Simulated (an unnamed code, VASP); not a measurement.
# One calculation of TiS2, two programs

```xyz
3
Lattice="3.3203 0.0000 0.0000 -1.6601 2.8755 0.0000 0.0000 0.0000 24.7000" Properties=species:S:1:pos:R:3 pbc="T T T"
S     0.0000    1.9170   14.1962
S     0.0000    0.0000   17.0687
Ti    1.6601    0.9585   15.6416
```

Alike in both runs: task single point; functional PBEsol; dispersion D3(BJ); k mesh 12 × 12 × 1; occupations gaussian, width 0.04 eV; no spin polarisation.

|  | VASP | unnamed code |
| --- | --- | --- |
| version | VASP 6.6.1 | unnamed code |
| potentials or method | VASP PAW PBE potentials, release 64 (S, Ti_sv), cutoff 400 eV | scalar-relativistic, plane waves, PAW |
| valence electrons in the cell | 24 | 24 |

VASP gave:

| Property | Result |
| --- | --- |
| gap on the k mesh at the Fermi level (eV) | none |
| rms of the force components (eV/Å) | 0.060 |

Task: What did the unnamed code give for the same quantities?

Result: gap on the k mesh at the Fermi level (eV): none; rms of the force components (eV/Å): 0.063.

VASP's potentials were made for PBE, not for PBEsol, and the unnamed code warns of the same on its side. A gap of «none» marks a metal or a gap that the smearing closes.

Run times:

|  | VASP | unnamed code |
| --- | --- | --- |
| wall time | not given | 4 s |
| run on | 1 core | 2 threads |
| processor | Intel Xeon 6975P-C (Granite Rapids) | Arm Neoverse V1 |
| launch command | `mpirun -np 1 vasp_std > vasp.out` | `dft run input.yaml --threads 2 --pin off --max-ram 5120MiB --backend cpu --events-out ev --progress --plain --runs-dir out` |

Each time is that of a single run on a shared host, so it is rough. A run may also have computed things that aren't shown. The unnamed code was a development build.
